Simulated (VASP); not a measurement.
# Cs9Cl8 (a cell with a defect) in VASP: single point with PBE

Aim: the single point of Cs9Cl8 (a cell with a defect) with PBE.

All numbers are computed with VASP 6.6.1; they aren't measurements. Logs are shortened: lines on timing, memory, paths and dates and some standing lists are left out, and cuts for length are marked.

### 1 The cell of the first run

The cell holds a defect, 17 atoms: a = 8.406 Å, b = 9.398 Å, c = 9.398 Å, α = 78.46°, β = 63.43°, γ = 63.43°.

### 2 Single point, PBE, collinear spin

INCAR

```
SYSTEM = Cs9Cl8
PREC = Accurate
ENCUT = 400
EDIFF = 1E-6
ISMEAR = 0
SIGMA = 0.02
LREAL = .FALSE.
LASPH = .TRUE.
NELM = 200
ALGO = Normal
ISIF = 2
LWAVE = .FALSE.
LCHARG = .FALSE.
ISPIN = 2
MAGMOM = -0.02 0 0 -0.02 -0.06 0 0 -0.07 -0.07 0 -0.01 0 -0.01 0 0 -0.01 -0.01
LORBIT = 11
GGA = PE
NBANDS = 86
GGA_COMPAT = .FALSE.
```

KPOINTS

```
regular mesh
0
G
  2 2 2
  0 0 0
```

POSCAR

```
Cs9Cl8
1.0
   -8.4058578263      0.0000000000      0.0000000000
   -4.2029289131      8.4058578263      0.0000000000
   -4.2029289131      0.0000000000     -8.4058578263
Cs Cl
9 8
Direct
   -0.0786003063      0.0000916028      0.1525586117
    0.7496207562      0.4920813658      0.0016649104
   -0.0030255092      0.4931877371      0.5028900188
    0.4699839186     -0.0002463758     -0.0296242222
    0.7360942366     -0.0002591050      0.5561941561
    0.2418221367      0.5076795359      0.0016577725
    0.4903189639      0.5065442562      0.5029088152
    0.3562818408      0.0001069492      0.3738916438
    0.0872935297     -0.0003367889      0.7605690141
    0.4867571620      0.2877889503      0.2488098232
    0.2643971675      0.7409743454      0.2562804469
    0.5153749432      0.7372028088      0.7398222916
    0.0053934412      0.2590832542      0.2561937216
    0.2527714653      0.2622666295      0.7397617386
    0.7745060212      0.7123240868      0.2488143439
   -0.0249577740      0.7184910957      0.7593898365
    0.6938213946      0.2809722754      0.7594317120
```

Potentials or basis: VASP PAW PBE potentials, release 64 (Cs_sv, Cl).

On the command line:

```
$ cat potpaw_PBE.64/Cs_sv/POTCAR potpaw_PBE.64/Cl/POTCAR > POTCAR
$ mpirun -np 1 vasp_std > vasp.out
```

OUTCAR:

```text
SYSTEM = Cs9Cl8
   PREC = Accurate
   ENCUT = 400
   EDIFF = 1E-6
   ISMEAR = 0
   LREAL = .FALSE.
   LASPH = .TRUE.
   NELM = 200
   ISIF = 2
   ISPIN = 2
   LORBIT = 11
   GGA = PE

 ion  position               nearest neighbor table
   1  0.921  0.000  0.153-
   2  0.750  0.492  0.002-
   3  0.997  0.493  0.503-
   4  0.470  1.000  0.970-
   5  0.736  1.000  0.556-
   6  0.242  0.508  0.002-
[... 9 lines left out ...]
  16  0.975  0.718  0.759-
  17  0.694  0.281  0.759-

  LATTYP: Found a body centered tetragonal cell.
 ALAT       =    11.8876781413
 C/A-ratio  =     0.7071067812

  Lattice vectors:

 A1 = (   4.2029289132,   8.4058578263,   0.0000000000)
 A2 = (   4.2029289131,  -8.4058578263,   0.0000000000)
 A3 = (  -4.2029289131,   0.0000000000,  -8.4058578263)

Analysis of symmetry for initial positions (statically):
=====================================================================
 Subroutine PRICEL returns:
 Original cell was already a primitive cell.

 Routine SETGRP: Setting up the symmetry group for a
 body centered tetragonal supercell.

 Subroutine GETGRP returns: Found  1 space group operations
 (whereof  1 operations were pure point group operations)
 out of a pool of 16 trial point group operations.

The static configuration has the point symmetry C_1 .

Analysis of symmetry for dynamics (positions and initial velocities):
=====================================================================
 Subroutine PRICEL returns:
 Original cell was already a primitive cell.

 Routine SETGRP: Setting up the symmetry group for a
 body centered tetragonal supercell.

 Subroutine GETGRP returns: Found  1 space group operations
 (whereof  1 operations were pure point group operations)
 out of a pool of 16 trial point group operations.

The dynamic configuration has the point symmetry C_1 .

Analysis of structural, dynamic, and magnetic symmetry:
=====================================================================
 Subroutine PRICEL returns:
 Original cell was already a primitive cell.

 Routine SETGRP: Setting up the symmetry group for a
 body centered tetragonal supercell.

 Subroutine GETGRP returns: Found  1 space group operations
 (whereof  1 operations were pure point group operations)
 out of a pool of 16 trial point group operations.

The overall configuration has the point symmetry C_1 .

 Subroutine INISYM returns: Found  1 space group operations
 (whereof  1 operations are pure point group operations),
 and found     1 'primitive' translations

----------------------------------------------------------------------------------------

                                     Primitive cell

  volume of cell :     593.9448

  direct lattice vectors                    reciprocal lattice vectors
    -8.405857826  0.000000000  0.000000000    -0.118964658 -0.059482329  0.059482329
    -4.202928913  8.405857826  0.000000000     0.000000000  0.118964658  0.000000000
    -4.202928913  0.000000000 -8.405857826     0.000000000  0.000000000 -0.118964658

  length of vectors
     8.405857826  9.398034754  9.398034754     0.145701355  0.118964658  0.118964658

  position of ions in fractional coordinates (direct lattice)
     0.921399694  0.000091603  0.152558612
     0.749620756  0.492081366  0.001664910
     0.996974491  0.493187737  0.502890019
     0.469983919  0.999753624  0.970375778
     0.736094237  0.999740895  0.556194156
     0.241822137  0.507679536  0.001657773
[... 9 lines left out ...]
     0.975042226  0.718491096  0.759389836
     0.693821395  0.280972275  0.759431712

  ion indices of the primitive-cell ions
   primitive index   ion index
                 1           1
                 2           2
                 3           3
                 4           4
                 5           5
                 6           6
[... 9 lines left out ...]
                16          16
                17          17

----------------------------------------------------------------------------------------

 KPOINTS: regular mesh

Automatic generation of k-mesh.
 Grid dimensions read from file:
 generate k-points for:    2    2    2

 Generating k-lattice:

  Cartesian coordinates                     Fractional coordinates (reciprocal lattice)
    -0.059482329 -0.029741164  0.029741164     0.500000000  0.000000000  0.000000000
     0.000000000  0.059482329  0.000000000     0.000000000  0.500000000  0.000000000
     0.000000000  0.000000000 -0.059482329     0.000000000  0.000000000  0.500000000

  Length of vectors
     0.072850677  0.059482329  0.059482329

  Shift w.r.t. Gamma in fractional coordinates (k-lattice)
     0.000000000  0.000000000  0.000000000

 Subroutine IBZKPT returns following result:
 ===========================================

 Found      8 irreducible k-points:

 Following reciprocal coordinates:
            Coordinates               Weight
  0.000000  0.000000  0.000000      1.000000
  0.500000  0.000000  0.000000      1.000000
  0.500000  0.500000  0.000000      1.000000
  0.500000  0.500000  0.500000      1.000000
  0.500000  0.000000  0.500000      1.000000
  0.000000  0.500000  0.000000      1.000000
  0.000000  0.000000  0.500000      1.000000
  0.000000  0.500000  0.500000      1.000000
   k-points           NKPTS =      8   k-points in BZ     NKDIM =      8   number of bands    NBANDS=     86
   number of dos      NEDOS =    301   number of ions     NIONS =     17
   total plane-waves  NPLWV = 229376
   dimension x,y,z NGX =    56 NGY =   64 NGZ =   64
   dimension x,y,z NGXF=   112 NGYF=  128 NGZF=  128
   ions per type =               9   8
   NGX,Y,Z   is equivalent  to a cutoff of  11.08, 11.32, 11.32 a.u.
   NGXF,Y,Z  is equivalent  to a cutoff of  22.15, 22.64, 22.64 a.u.
 SYSTEM =  Cs9Cl8
   PREC   = accura    normal or accurate (medium, high low for compatibility)
   ISTART =      0    job   : 0-new  1-cont  2-samecut
   ICHARG =      2    charge: 1-file 2-atom 10-const
   ISPIN  =      2    spin polarized calculation?
   LNONCOLLINEAR =      F non collinear calculations
   LSORBIT =      F    spin-orbit coupling
   LASPH  =      T    aspherical Exc in radial PAW
   ENCUT  =  400.0 eV  29.40 Ry    5.42 a.u.  13.71 15.33 15.33*2*pi/ulx,y,z
   NELM   =    200;   NELMIN=  2; NELMDL= -5     # of ELM steps
   EDIFF  = 0.1E-05   stopping-criterion for ELM
   LREAL  =      F    real-space projection
   EDIFFG = 0.1E-04   stopping-criterion for IOM
   NSW    =      0    number of steps for IOM
   IBRION =     -1    ionic relax: 0-MD 1-quasi-New 2-CG
   NFREE  =      0    steps in history (QN), initial steepest desc. (CG)
   ISIF   =      2    stress and relaxation
   ISYM   =      2    0-nonsym 1-usesym 2-fastsym
   POTIM  = 0.5000    time-step for ionic-motion
   TEBEG  =    0.0;   TEEND  =   0.0 temperature during run
   PSTRESS=    0.0 pullay stress
   NELECT =     137.0000    total number of electrons
   NUPDOWN=      -1.0000    fix difference up-down
   EMIN   =  10.00;   EMAX   =-10.00  energy-range for DOS
   EFERMI =   0.00;   METHOD = LEGACY
   ISMEAR =     0;   SIGMA  =   0.02  broadening in eV -4-tet -1-fermi 0-gaus
   EFERMI_NEDOS =   21; number of points for ismear=-14 and -15
   IALGO  =     38    algorithm
   IMIX   =      4    mixing-type and parameters
     AMIX     =   0.40;   BMIX     =  1.00
     AMIX_MAG =   1.60;   BMIX_MAG =  1.00
  volume/ion in A,a.u.               =      34.94       235.77
  Fermi-wavevector in a.u.,A,eV,Ry     =   1.003998  1.897282 13.714844  1.008013
  Thomas-Fermi vector in A             =   2.136586
   LORBIT       =     11    0 simple, 1 ext, 2 COOP (PROOUT), +10 PAW based schemes
   GGA     = PE    functional components
   LHFCALC =     F    Hartree Fock is set to
   AEXX    =    0.0000 exact exchange contribution
   IVDW    =     0    specifies the selected vdW correction
   LEPSILON=     F    determine dielectric tensor
   LRPA    =     F    only Hartree local field effects (RPA)
 spin polarized calculation
 Gauss-broadening in eV      SIGMA  =   0.02
  energy-cutoff  :      400.00
  volume of cell :      593.94
 maximum number of plane-waves:     10821
 NGX is ok and might be reduce to    56

 number of electron     136.9999987 magnetization      -0.7490620

 Free energy of the ion-electron system (eV)
  ---------------------------------------------------
  ext. energy  EPLUGINS =         0.00000000
  ---------------------------------------------------
  free energy    TOTEN  =       -49.59888718 eV

  energy without entropy =      -49.59883270  energy(sigma->0) =      -49.59885994

 E-fermi :   4.9840     XC(G=0):  -8.3237

 val. band max:        4.9479569946   @ k =   0.0000   0.0000   0.0000
 cond. band min:       5.0201094471   @ k =   0.0000   0.0000   0.0000
 fundamental gap:      0.0721524525
 Fermi energy:         4.9840332209

 spin component 1

 k-point     1 :       0.0000    0.0000    0.0000
  band No.  band energies     occupation
      1     -19.9581      1.00000
      2     -19.7774      1.00000
      3     -19.7072      1.00000
      4     -19.5747      1.00000
      5     -19.3562      1.00000
      6     -19.2704      1.00000
[... 72 lines left out ...]
     79       6.6879      0.00000
[... 580 lines left out ...]
     79       6.3327      0.00000
     80       6.3355      0.00000
 Fermi energy:         4.9840332209

 spin component 2

 k-point     1 :       0.0000    0.0000    0.0000
  band No.  band energies     occupation
      1     -19.9809      1.00000
      2     -19.7962      1.00000
      3     -19.7314      1.00000
      4     -19.5976      1.00000
      5     -19.3858      1.00000
      6     -19.2724      1.00000
[... 72 lines left out ...]
     79       6.5881      0.00000
[... 580 lines left out ...]
     79       6.2827      0.00000
     80       6.3201      0.00000
 [bands above 80 left out]

------------------------ aborting loop because EDIFF is reached ----------------------------------------

  FORCE on cell =-STRESS in cart. coord.  units (eV):
  Direction    XX          YY          ZZ          XY          YZ          ZX
  --------------------------------------------------------------------------------------
  -------------------------------------------------------------------------------------
  Total        8.3371075     10.3184511     18.3304715     -0.0056481      0.0025604     -0.3711046
  in kB       22.4895033     27.8342147     49.4467895     -0.0152358      0.0069068     -1.0010616
  external PRESSURE =      33.2568358 kB  Pullay stress =       0.0000000 kB

 VOLUME and BASIS-vectors are now :
 -----------------------------------------------------------------------------
  energy-cutoff  :      400.00
  volume of cell :      593.94
      direct lattice vectors                 reciprocal lattice vectors
    -8.405857826  0.000000000  0.000000000    -0.118964658 -0.059482329  0.059482329
    -4.202928913  8.405857826  0.000000000     0.000000000  0.118964658  0.000000000
    -4.202928913  0.000000000 -8.405857826     0.000000000  0.000000000 -0.118964658

 POSITION                                       TOTAL-FORCE (eV/Angst)
 -----------------------------------------------------------------------------------
     -8.38673      0.00077     -1.28239         0.070344     -0.000227     -0.008685
     -8.37639      4.13637     -0.01400        -0.002406     -0.006250      0.001971
    -12.56687      4.14567     -4.22722         0.009357     -0.001209      0.005405
    -12.23093      8.40379     -8.15684         0.078700      0.000199     -0.028013
    -12.72699      8.40368     -4.67529        -0.087969     -0.000277     -0.022116
     -4.17343      4.26748     -0.01393        -0.002479      0.006451      0.002068
[... 9 lines left out ...]
    -14.40749      6.03953     -6.38332        -0.024023     -0.005266     -0.009069
    -10.20491      2.36181     -6.38367        -0.023173      0.005810     -0.009269
 -----------------------------------------------------------------------------------
    total drift:                                0.000228     -0.000166     -0.000940

  FREE ENERGIE OF THE ION-ELECTRON SYSTEM (eV)
  ---------------------------------------------------
  free  energy   TOTEN  =       -49.5988871833 eV

  energy  without entropy=      -49.5988326972  energy(sigma->0) =      -49.59885994

 total charge

# of ion       s       p       d       tot
------------------------------------------
    1        1.850   4.693   0.087   6.630
    2        1.846   4.710   0.034   6.589
    3        1.846   4.710   0.034   6.590
    4        1.848   4.694   0.053   6.595
    5        1.848   4.697   0.054   6.600
    6        1.846   4.710   0.034   6.589
[... 9 lines left out ...]
   16        1.594   3.557   0.000   5.151
   17        1.594   3.557   0.000   5.151
--------------------------------------------------
tot         29.377  70.741   0.503 100.621

 magnetization (x)

# of ion       s       p       d       tot
------------------------------------------
    1       -0.001   0.002  -0.035  -0.035
    2       -0.000   0.000  -0.002  -0.002
    3       -0.000   0.000  -0.002  -0.002
    4       -0.002   0.003  -0.019  -0.018
    5       -0.002   0.001  -0.016  -0.017
    6       -0.000   0.000  -0.002  -0.002
[... 9 lines left out ...]
   16       -0.000  -0.002   0.000  -0.002
   17       -0.000  -0.002   0.000  -0.002
--------------------------------------------------
tot         -0.008   0.002  -0.143  -0.150
```

It took 23 min on 1 thread of Oxide Virtual Turin-like, shared host; peak memory 0.83 GiB.

Results:

```yaml
Free_energy: -49.5989 eV
Pressure: 3.3 GPa
Largest_force: 0.091 eV/Å
Net_moment: -0.75 μB per cell
Site_moments: Cs -0.04, -0.00, -0.02 (each value once); Cl -0.00 μB
Valence_electrons_inside_the_program's_atomic_spheres: Cs 6.63, 6.59, 6.60, 6.62, 6.64 (each value once); Cl 5.15, 5.14 (each value once)
```

Forces in eV/Å, atoms in the order of the input:
```
Cs   0.070  0.000 -0.009
Cs  -0.002 -0.006  0.002
Cs   0.009 -0.001  0.005
Cs   0.079  0.000 -0.028
Cs  -0.088  0.000 -0.022
Cs  -0.002  0.006  0.002
Cs   0.009  0.002  0.005
Cs  -0.048  0.000 -0.019
Cs   0.011 -0.001 -0.012
Cl   0.014  0.054  0.011
Cl  -0.002  0.022 -0.002
Cl  -0.008 -0.006  0.037
Cl  -0.002 -0.022 -0.002
Cl  -0.008  0.006  0.037
Cl   0.014 -0.054  0.011
Cl  -0.024 -0.005 -0.009
Cl  -0.023  0.006 -0.009
```

Caveat: the k points lie up to 0.46 Å⁻¹ apart; a moment this small can come from the mesh or the smearing; spin-orbit coupling is left out, which moves the levels of the heavy elements.
